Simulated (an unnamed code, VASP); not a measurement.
# Ir: VASP beside the unnamed code

```
Ir
1.0
     0.00000    1.97920    1.97920
     1.97920    0.00000    1.97920
     1.97920    1.97920    0.00000
Ir
1
Cartesian
  0.0000 0.0000 0.0000
```

Alike in both runs: task single point; functional LDA; k mesh 23 × 23 × 23; occupations fermi-dirac, width 0.05 eV; collinear spin.

|  | VASP | unnamed code |
| --- | --- | --- |
| version | VASP 6.6.1 | unnamed code |
| potentials or method | VASP PAW LDA potentials, release 64 (Ir) | plane waves (420 eV) with PAW, scalar-relativistic |
| plane-wave cutoff (eV) | 520 | 420 |
| valence electrons in the cell | 9 | 17 |

```tsv
	VASP	unnamed code	unnamed code less VASP
net moment per atom (μB)	0.00	0.00	0.000
```

The unnamed code warns that its potentials were made for another functional, while VASP's fit it. LDA's correlation is that of Perdew and Zunger in VASP and of Perdew and Wang (1992) in the unnamed code. VASP's potentials hold 9 valence electrons a cell and the unnamed code's 17, so a difference there can come from the potentials and not from the codes. The unnamed code's warnings: seeded moment not kept.

Neither program's run includes spin-orbit coupling.
